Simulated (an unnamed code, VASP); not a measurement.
## One calculation of Ta, two programs

```
CELL_PARAMETERS angstrom
-1.62767 1.62767 1.62767
1.62767 -1.62767 1.62767
1.62767 1.62767 -1.62767
ATOMIC_POSITIONS crystal
Ta 0.00000 0.00000 0.00000
```

Alike in both runs: functional LDA; k mesh 13 × 13 × 13; occupations fermi-dirac, width 0.1 eV; no spin polarisation.

The unnamed code relaxed the structure, and its values are those at the end. VASP's run is a single point on that final structure, the one shown.

|  | VASP | unnamed code |
| --- | --- | --- |
| version | VASP 6.6.1 | unnamed code |
| potentials or method | VASP PAW LDA potentials, release 64 (Ta_pv), cutoff 520 eV | plane waves (420 eV) with PAW, scalar-relativistic |
| valence electrons in the cell | 11 | 13 |

|  | VASP | unnamed code | unnamed code less VASP |
| --- | --- | --- | --- |
| pressure (GPa) | 0.8 | 0.0 | -0.82 |

LDA's correlation is that of Perdew and Zunger in VASP and of Perdew and Wang (1992) in the unnamed code. VASP's potentials hold 11 valence electrons a cell and the unnamed code's 13, so a difference there can come from the potentials and not from the codes.

Neither program's run includes spin-orbit coupling.
